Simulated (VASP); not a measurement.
Wanted: the native input for a VASP 6.6.1 run.

* Task: single point
* Functional: LDA
* Potentials or basis: VASP PAW LDA potentials, release 64 (Al, N)
* Cutoff: 520 eV
* k mesh: 9 × 9 × 1
* Occupations: gaussian, width 0.02 eV
* Spin: no spin polarisation
* Dipole correction: yes
* Further INCAR settings: ALGO = Normal; EDIFF = 1e-06; NBANDS = 11; NELMDL = -8

The structure of AlN lies in POSCAR:

```
AlN
1.0
    3.2450000000      0.0000000000      0.0000000000
   -1.6225000000      2.8102524353      0.0000000000
    0.0000000000      0.0000000000     28.0000000000
Al N
1 1
Direct
    0.3333333333      0.6666666667      0.5025535714
    0.6666666667      0.3333333333      0.4974464286
```

One way to write it, as run:

INCAR

```
SYSTEM = AlN
  ALGO = Normal
  DIPOL = 0.5 0.5 0.500
  EDIFF = 1E-6
  ENCUT = 520
  GGA_COMPAT = .False.
  IDIPOL = 3
  ISIF = 2
  ISMEAR = 0
  LASPH = .True.
  LCHARG = .True.
  LDIPOL = .True.
  LELF = .True.
  LREAL = .False.
  LVACPOTAV = .True.
  LVHAR = .True.
  LWAVE = .False.
  NBANDS = 11
  NELM = 120
  NELMDL = -8
  PREC = Accurate
  SIGMA = 0.02
```

KPOINTS

```
k-points
0
Gamma
  9 9 1
  0 0 0
```

Potentials or basis: VASP PAW LDA potentials, release 64 (Al, N).

Run with:

```sh
$ cat potpaw_LDA.64/Al/POTCAR potpaw_LDA.64/N/POTCAR > POTCAR
$ mpirun -np 1 vasp_std > vasp.out
```

It gave:

```
Largest force          : 0.984 eV/Å
Band gap on the k mesh : 2.40 eV (least direct gap 3.19 eV)
```

Wall time 70 s on 1 thread of Intel(R) Xeon(R) Processor (Emerald Rapids), with other jobs on the host, peak memory 0.26 GiB.
